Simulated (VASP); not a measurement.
# Cr (I4/mmm) in VASP: notebook

Runs on Cr. Level: PBE. Tasks: single point.

Everything below comes from runs of VASP 6.6.1. Logs are shortened: lines on timing, memory, paths and dates and some standing lists are left out, and cuts for length are marked.

## (1) The cell of the first run

Symmetry: I4/mmm, No. 139, tetragonal system. Conventional cell: a = 2.653 Å, b = 2.653 Å, c = 3.115 Å, α = 90.00°, β = 90.00°, γ = 90.00°. Within 3.2 Å of Cr (site symmetry 4/mmm) lie 14 Cr at 2.44 to 3.11 Å.

## (2) Single point, PBE (strain -0.080 along x and y, +0.080 along z)

INCAR reads:

```
  ALGO = Fast
  EDIFF = 1E-6
  ENCUT = 520
  GGA = PE
  ISIF = 2
  ISMEAR = 0
  LASPH = T
  LCHARG = F
  LREAL = F
  LWAVE = F
  NBANDS = 12
  NELM = 100
  PREC = Accurate
  SIGMA = 0.15
```

KPOINTS reads:

```
k-points
0
Gamma
  24 24 24
```

POSCAR reads:

```
Cr
1.0
   -1.3265940000      1.3265940000      1.5573060000
    1.3265940000     -1.3265940000      1.5573060000
    1.3265940000      1.3265940000     -1.5573060000
Cr
1
Direct
    0.0000000000      0.0000000000      0.0000000000
```

Potentials or basis: VASP PAW PBE potentials, release 64 (Cr_pv).

Started as:

```bash
$ cat potpaw_PBE.64/Cr_pv/POTCAR > POTCAR
$ mpirun -np 1 vasp_std > vasp.out
```

OUTCAR:

```text
EDIFF = 1E-6
   ENCUT = 520
   GGA = PE
   ISIF = 2
   ISMEAR = 0
   LASPH = T
   LREAL = F
   NELM = 100
   PREC = Accurate

 ion  position               nearest neighbor table
   1  0.000  0.000  0.000-

  LATTYP: Found a body centered tetragonal cell.
 ALAT       =     2.6531880000
 C/A-ratio  =     1.1739130435

  Lattice vectors:

 A1 = (  -1.3265940000,   1.3265940000,   1.5573060000)
 A2 = (   1.3265940000,  -1.3265940000,   1.5573060000)
 A3 = (   1.3265940000,   1.3265940000,  -1.5573060000)

Analysis of symmetry for initial positions (statically):
=====================================================================
 Subroutine PRICEL returns:
 Original cell was already a primitive cell.

 Routine SETGRP: Setting up the symmetry group for a
 body centered tetragonal supercell.

 Subroutine GETGRP returns: Found 16 space group operations
 (whereof 16 operations were pure point group operations)
 out of a pool of 16 trial point group operations.

The static configuration has the point symmetry D_4h.

Analysis of symmetry for dynamics (positions and initial velocities):
=====================================================================
 Subroutine PRICEL returns:
 Original cell was already a primitive cell.

 Routine SETGRP: Setting up the symmetry group for a
 body centered tetragonal supercell.

 Subroutine GETGRP returns: Found 16 space group operations
 (whereof 16 operations were pure point group operations)
 out of a pool of 16 trial point group operations.

The dynamic configuration has the point symmetry D_4h.

 Subroutine INISYM returns: Found 16 space group operations
 (whereof 16 operations are pure point group operations),
 and found     1 'primitive' translations

----------------------------------------------------------------------------------------

                                     Primitive cell

  volume of cell :      10.9625

  direct lattice vectors                    reciprocal lattice vectors
    -1.326594000  1.326594000  1.557306000     0.000000000  0.376905067  0.321067279
     1.326594000 -1.326594000  1.557306000     0.376905067  0.000000000  0.321067279
     1.326594000  1.326594000 -1.557306000     0.376905067  0.376905067  0.000000000

  length of vectors
     2.438217640  2.438217640  2.438217640     0.495117791  0.495117791  0.533024257

  position of ions in fractional coordinates (direct lattice)
     0.000000000  0.000000000  0.000000000

  ion indices of the primitive-cell ions
   primitive index   ion index
                 1           1

----------------------------------------------------------------------------------------

 KPOINTS: k-points

Automatic generation of k-mesh.
 Grid dimensions read from file:
 generate k-points for:   24   24   24

 Generating k-lattice:

  Cartesian coordinates                     Fractional coordinates (reciprocal lattice)
     0.000000000  0.015704378  0.013377803     0.041666667  0.000000000 -0.000000000
     0.015704378  0.000000000  0.013377803     0.000000000  0.041666667 -0.000000000
     0.015704378  0.015704378  0.000000000     0.000000000  0.000000000  0.041666667

  Length of vectors
     0.020629908  0.020629908  0.022209344

  Shift w.r.t. Gamma in fractional coordinates (k-lattice)
     0.000000000  0.000000000  0.000000000

 Subroutine IBZKPT returns following result:
 ===========================================

 Found   1063 irreducible k-points:

 Following reciprocal coordinates:
            Coordinates               Weight
  0.000000  0.000000  0.000000      1.000000
  0.041667  0.000000  0.000000      8.000000
  0.083333 -0.000000  0.000000      8.000000
  0.125000  0.000000 -0.000000      8.000000
  0.166667 -0.000000  0.000000      8.000000
  0.208333  0.000000 -0.000000      8.000000
[... 16 lines left out ...]
  0.416667  0.041667  0.000000     16.000000
  0.458333  0.041667 -0.000000     16.000000
 [... further k-points ...]
   k-points           NKPTS =   1063   k-points in BZ     NKDIM =   1063   number of bands    NBANDS=     12
   number of dos      NEDOS =    301   number of ions     NIONS =      1
   total plane-waves  NPLWV =   5832
   dimension x,y,z NGX =    18 NGY =   18 NGZ =   18
   dimension x,y,z NGXF=    36 NGYF=   36 NGZF=   36
   ions per type =               1
   NGX,Y,Z   is equivalent  to a cutoff of  12.27, 12.27, 12.27 a.u.
   NGXF,Y,Z  is equivalent  to a cutoff of  24.55, 24.55, 24.55 a.u.
 SYSTEM =  unknown system
   PREC   = accura    normal or accurate (medium, high low for compatibility)
   ISTART =      0    job   : 0-new  1-cont  2-samecut
   ICHARG =      2    charge: 1-file 2-atom 10-const
   ISPIN  =      1    spin polarized calculation?
   LNONCOLLINEAR =      F non collinear calculations
   LSORBIT =      F    spin-orbit coupling
   LASPH  =      T    aspherical Exc in radial PAW
   ENCUT  =  520.0 eV  38.22 Ry    6.18 a.u.   4.53  4.53  4.53*2*pi/ulx,y,z
   NELM   =    100;   NELMIN=  2; NELMDL= -5     # of ELM steps
   EDIFF  = 0.1E-05   stopping-criterion for ELM
   LREAL  =      F    real-space projection
   EDIFFG = 0.1E-04   stopping-criterion for IOM
   NSW    =      0    number of steps for IOM
   IBRION =     -1    ionic relax: 0-MD 1-quasi-New 2-CG
   NFREE  =      0    steps in history (QN), initial steepest desc. (CG)
   ISIF   =      2    stress and relaxation
   ISYM   =      2    0-nonsym 1-usesym 2-fastsym
   POTIM  = 0.5000    time-step for ionic-motion
   TEBEG  =    0.0;   TEEND  =   0.0 temperature during run
   PSTRESS=    0.0 pullay stress
   NELECT =      12.0000    total number of electrons
   NUPDOWN=      -1.0000    fix difference up-down
   EMIN   =  10.00;   EMAX   =-10.00  energy-range for DOS
   EFERMI =   0.00;   METHOD = LEGACY
   ISMEAR =     0;   SIGMA  =   0.15  broadening in eV -4-tet -1-fermi 0-gaus
   EFERMI_NEDOS =   21; number of points for ismear=-14 and -15
   IALGO  =     68    algorithm
   IMIX   =      4    mixing-type and parameters
     AMIX     =   0.40;   BMIX     =  1.00
     AMIX_MAG =   1.60;   BMIX_MAG =  1.00
  volume/ion in A,a.u.               =      10.96        73.98
  Fermi-wavevector in a.u.,A,eV,Ry     =   1.687195  3.188336 38.730705  2.846627
  Thomas-Fermi vector in A             =   2.769724
   LORBIT       =      0    0 simple, 1 ext, 2 COOP (PROOUT), +10 PAW based schemes
   GGA     = PE    functional components
   LHFCALC =     F    Hartree Fock is set to
   AEXX    =    0.0000 exact exchange contribution
   IVDW    =     0    specifies the selected vdW correction
   LEPSILON=     F    determine dielectric tensor
   LRPA    =     F    only Hartree local field effects (RPA)
 non-spin polarized calculation
 RMM-DIIS sequential band-by-band and
 Gauss-broadening in eV      SIGMA  =   0.15
  energy-cutoff  :      520.00
  volume of cell :       10.96
 maximum number of plane-waves:       309
   NGX =  9   NGY =  9   NGZ =  9

 number of electron      11.9999997 magnetization

 Free energy of the ion-electron system (eV)
  ---------------------------------------------------
  ext. energy  EPLUGINS =         0.00000000
  ---------------------------------------------------
  free energy    TOTEN  =        -9.30350956 eV

  energy without entropy =       -9.29143247  energy(sigma->0) =       -9.29747102

 E-fermi :  11.7398     XC(G=0): -13.9744

 val. band max:       11.7370363143   @ k =  -0.0417   0.0417   0.0000
 cond. band min:      11.7404069559   @ k =  -0.0417   0.1250   0.0417
 fundamental gap:      0.0033706416
 Fermi energy:        11.7398447331

 k-point     1 :       0.0000    0.0000    0.0000
  band No.  band energies     occupation
      1     -30.8671      2.00000
      2     -30.8600      2.00000
      3     -30.8600      2.00000
      4       3.7026      2.00000
      5      10.5627      2.00000
      6      10.5627      2.00000
      7      11.7595      0.85291
      8      12.1016      0.00065
      9      13.3938      0.00000
     10      18.9395      0.00000
     11      32.5271      0.00000
     12      35.8694      0.00000

 k-point     2 :       0.0417    0.0000    0.0000
  band No.  band energies     occupation
      1     -30.8833      2.00000
      2     -30.8646      2.00000
      3     -30.8637      2.00000
      4       3.7798      2.00000
      5      10.5588      2.00000
      6      10.5848      2.00000
      7      11.7594      0.85354
      8      12.0872      0.00106
      9      13.3734      0.00000
     10      18.9395      0.00000
     11      32.5437      0.00000
     12      35.6361      0.00000

 k-point     3 :       0.0833   -0.0000    0.0000
  band No.  band energies     occupation
      1     -30.9399      2.00000
      2     -30.8779      2.00000
      3     -30.8652      2.00000
      4       4.0078      2.00000
      5      10.5409      2.00000
      6      10.6361      2.00000
      7      11.7751      0.73971
      8      12.0532      0.00314
      9      13.3181      0.00000
     10      18.9395      0.00000
     11      32.5411      0.00000
     12      34.9811      0.00000
[... 286 lines left out ...]
 k-point    23 :       0.4167    0.0417    0.0000
  band No.  band energies     occupation
      1     -31.9065      2.00000
      2     -31.1210      2.00000
      3     -30.8892      2.00000
      4       7.1890      2.00000
      5       9.8387      2.00000
      6      11.9242      0.08213
      7      11.9916      0.01760
      8      13.6578      0.00000
      9      14.6399      0.00000
     10      18.9352      0.00000
     11      22.6535      0.00000
     12      30.1867      0.00000

 k-point    24 :       0.4583    0.0417   -0.0000
  band No.  band energies     occupation
      1     -31.9434      2.00000
      2     -31.1295      2.00000
      3     -30.8916      2.00000
      4       7.1912      2.00000
      5       9.7913      2.00000
      6      11.9221      0.08573
      7      12.3348      0.00000
      8      13.7610      0.00000
      9      14.8057      0.00000
     10      18.9339      0.00000
     11      22.0258      0.00000
     12      30.0224      0.00000

 [... further k-points ...]

------------------------ aborting loop because EDIFF is reached ----------------------------------------

  FORCE on cell =-STRESS in cart. coord.  units (eV):
  Direction    XX          YY          ZZ          XY          YZ          ZX
  --------------------------------------------------------------------------------------
  -------------------------------------------------------------------------------------
  Total        2.2439568      2.2439568     -0.6438276      0.0000000     -0.0000000     -0.0000000
  in kB      327.9556060    327.9556060    -94.0957864      0.0000000     -0.0000000     -0.0000000
  external PRESSURE =     187.2718085 kB  Pullay stress =       0.0000000 kB

 VOLUME and BASIS-vectors are now :
 -----------------------------------------------------------------------------
  energy-cutoff  :      520.00
  volume of cell :       10.96
      direct lattice vectors                 reciprocal lattice vectors
    -1.326594000  1.326594000  1.557306000     0.000000000  0.376905067  0.321067279
     1.326594000 -1.326594000  1.557306000     0.376905067  0.000000000  0.321067279
     1.326594000  1.326594000 -1.557306000     0.376905067  0.376905067  0.000000000

 POSITION                                       TOTAL-FORCE (eV/Angst)
 -----------------------------------------------------------------------------------
      0.00000      0.00000      0.00000         0.000000     -0.000000      0.000000
 -----------------------------------------------------------------------------------
    total drift:                                0.000000      0.000000      0.000000

  FREE ENERGIE OF THE ION-ELECTRON SYSTEM (eV)
  ---------------------------------------------------
  free  energy   TOTEN  =        -9.3035095567 eV

  energy  without entropy=       -9.2914324737  energy(sigma->0) =       -9.29747102
```

Run time: 44 s. Hardware: 1 thread of Intel Xeon 6975P-C (Granite Rapids), shared host; peak memory 0.24 GiB.

What came out:

- Free energy: -9.3035 eV
- Pressure: 18.7 GPa
- Band gap on the k mesh: zero (band 6 reaches 14.22 eV, above the bottom of band 7 at 11.04 eV)

Caveat: the cell differs from its parent crystal (strain -0.080 along x and y, +0.080 along z); the run has no spin polarisation. Spin polarisation is off, so any magnetic state and its effect on volume and gap are missing.

[end of part 1 of 3]
